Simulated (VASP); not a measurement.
La5N: single point with PBE

The system is La5N.

```
La N
1.0
     0.00000    4.98781    4.98781
     4.98781    0.00000    4.98781
     4.98781    4.98781    0.00000
La N
5 1
Direct
  0.86636 0.86636 0.86636
  0.86636 0.86636 0.40093
  0.86636 0.40093 0.86636
  0.40093 0.86636 0.86636
  0.50000 0.50000 0.50000
  0.00000 0.00000 0.00000
```

The cell was generated, and may not be a known phase.

```json
{
  "Program": "VASP 6.6.1",
  "Task": "single point",
  "Functional": "PBE",
  "Potentials or basis": "VASP PAW PBE potentials, release 64 (La, N)",
  "Cutoff": "600 eV",
  "k mesh": "3 × 3 × 3",
  "Occupations": "gaussian, width 0.2 eV",
  "Spin": "no spin polarisation",
  "Dipole correction": "no",
  "Further INCAR settings": "ALGO = Normal; EDIFF = 1e-06; NBANDS = 39"
}
```

```json
{
 "Pressure": "0.0 GPa",
 "Largest force": "0.031 eV/Å",
 "Band gap on the k mesh": "zero (bands 30 and 31 overlap by 0.15 eV)"
}
```

Forces in eV/Å, atoms in the order of the input:
```
La   0.018  0.018  0.018
La  -0.018 -0.018  0.018
La  -0.018  0.018 -0.018
La   0.018 -0.018 -0.018
La   0.000  0.000  0.000
N    0.000  0.000  0.000
```

Levels at points of the mesh, in eV from the Fermi level:
| k point | band 28 | band 29 | band 30 | band 31 | band 32 | band 33 |
| --- | --- | --- | --- | --- | --- | --- |
| (0.00, 0.00, 0.00) | -0.38 | -0.10 | -0.10 | 0.09 | 0.09 | 0.09 |

Run time: 3.3 min on 1 thread of Intel(R) Xeon(R) Processor (Emerald Rapids) (shared host), peak memory 0.43 GiB.

Caveat: the k points lie up to 0.36 Å⁻¹ apart; spin-orbit coupling is left out, which moves the levels of the heavy elements.
